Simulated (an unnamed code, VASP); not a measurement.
**Al2O3 in VASP and in the unnamed code**

File INCAR:

```
SYSTEM = Al2O3
PREC     = Accurate       ! precision mode
ENCUT    = 600            ! plane-wave cutoff, eV
EDIFF    = 1E-6           ! SCF threshold, eV
ISMEAR   = 0              ! smearing method
SIGMA    = 0.01           ! smearing width, eV
LREAL    = .FALSE.        ! projectors in reciprocal space
LASPH    = .TRUE.         ! aspherical terms in the spheres
NELM     = 60             ! most SCF steps
ALGO     = Normal         ! electronic algorithm
ISIF     = 3              ! what is computed and relaxed
LWAVE    = .FALSE.        ! write WAVECAR
LCHARG   = .FALSE.        ! write CHGCAR
GGA      = PS             ! functional
IBRION   = 2              ! ionic algorithm
NSW      = 60             ! ionic steps
EDIFFG   = -0.005         ! ionic threshold
```

Contents of KPOINTS:

```
regular mesh
0
G
  12 12 4
  0 0 0
```

Contents of POSCAR:

```
Al2O3
1.0
    3.0174830000      0.0000000000      0.0000000000
   -1.5087410000      2.6132170000      0.0000000000
    0.0000000000      0.0000000000      7.5746360000
Al O
2 3
Direct
    0.0000000000      0.0000000000      0.2779510000
    0.0000000000      0.0000000000      0.7220490000
    0.3333333333      0.6666666667      0.1994540000
    0.6666666667      0.3333333333      0.8005460000
    0.0000000000      0.0000000000      0.5000000000
```

Input for the unnamed code:

```yaml
crystal:
  lattice:
    - [3.017483, 0.0, 0.0]
    - [-1.508741, 2.613217, 0.0]
    - [0.0, 0.0, 7.574636]
  atoms:
    - { symbol: Al, position: [0.0, 0.0, 0.277951] }
    - { symbol: Al, position: [0.0, 0.0, 0.722049] }
    - { symbol: O, position: [0.3333333333333333, 0.6666666666666666, 0.199454] }
    - { symbol: O, position: [0.6666666666666666, 0.3333333333333333, 0.800546] }
    - { symbol: O, position: [0.0, 0.0, 0.5] }
basis:
  ecutwfc: 550.0
kpoints:
  mp_grid:
    grid: [12, 12, 4]
hamiltonian:
  xc: pbesol
  dispersion: none
scf:
  occupations:
    method: fixed
relax:
  f_tol: 0.005
  max_steps: 40
  cell: {}
```

Alike in both runs: task relaxation of cell and atoms; functional PBEsol; k mesh 12 × 12 × 4; no spin polarisation.

|  | VASP | unnamed code |
| --- | --- | --- |
| version | VASP 6.6.1 | unnamed code |
| potentials or method | VASP PAW PBE potentials, release 64 (Al, O), cutoff 600 eV | plane waves, PAW |
| occupations | gaussian, width 0.01 eV | fixed |
| valence electrons in the cell | 24 | 24 |

The unnamed code gave:

| Quantity | Value |
| --- | --- |
| relaxed volume (Å³/atom) | 12.42 |
| relaxed length of the cell vector where the two differ most in proportion (Å) | 8.031 |

Question: Which values does VASP return?

Answer: Relaxed volume (Å³/atom): 11.91; relaxed length of the cell vector where the two differ most in proportion (Å): 7.697.

VASP's potentials were made for PBE, not for PBEsol.
